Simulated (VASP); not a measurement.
A run of VASP 6.6.1 is set up as follows.

Contents of INCAR:

```
ALGO     = Normal         # electronic algorithm
EDIFF    = 1E-6           # SCF threshold, eV
ENCUT    = 520            # plane-wave cutoff, eV
GGA      = PE             # functional
ISIF     = 2              # what is computed and relaxed
ISMEAR   = 0              # smearing method
LASPH    = True           # aspherical terms in the spheres
LCHARG   = False          # write CHGCAR
LREAL    = False          # projectors in reciprocal space
LWAVE    = False          # write WAVECAR
NBANDS   = 36             # bands
NELM     = 80             # most SCF steps
PREC     = Accurate       # precision mode
SIGMA    = 0.05           # smearing width, eV
```

The input KPOINTS:

```
k-points
0
Gamma
  5 7 3
```

POSCAR

```
AlN
1.0
    4.4031742006      0.0000000000      0.0000000000
    0.0000000000      2.2015871003     -2.2015871003
    0.0000000000      6.4986952837      6.4986952837
Al N
6 6
Direct
    0.0000000000      0.0000000000      0.2540633425
    0.5000000000      0.5000000000      0.4234501967
    0.0000000000      0.0000000000      0.5928370508
    0.5000000000      0.5000000000      0.7622239050
    0.0000000000      0.0000000000      0.9316107591
    0.5000000000      0.5000000000      0.0846764884
    0.7500000000      0.0000000000      0.4234501967
    0.2500000000      0.5000000000      0.5928370508
    0.7500000000      0.0000000000      0.7622239050
    0.2500000000      0.5000000000      0.9316107591
    0.7500000000      0.0000000000      0.0846764884
    0.2500000000      0.5000000000      0.2540633425
```

Potentials or basis: VASP PAW PBE potentials, release 64 (Al, N).

The run is started by

```bash
$ cat potpaw_PBE.64/Al/POTCAR potpaw_PBE.64/N/POTCAR > POTCAR
$ mpirun -np 1 vasp_std > vasp.out
```

(1) Estimate the largest force.

(2) What does it give for the band gap on the k mesh?

(3) Estimate the pressure.

Answers

(1) 1.726 eV/Å.

(2) 3.26 eV.

(3) 3.6 GPa.

Caveat: the cell differs from its parent crystal (the distance across one plane changed); the cell stands under pressure; forces of over 1 eV/Å act on the atoms, so gaps and moduli don't describe the material at rest.

Cost: the PBE single point behind this (12 atoms in its input) took 80 s of wall time on one MPI rank of Intel Xeon Platinum 8259CL (Skylake/Cascade Lake). The host was shared with other jobs.
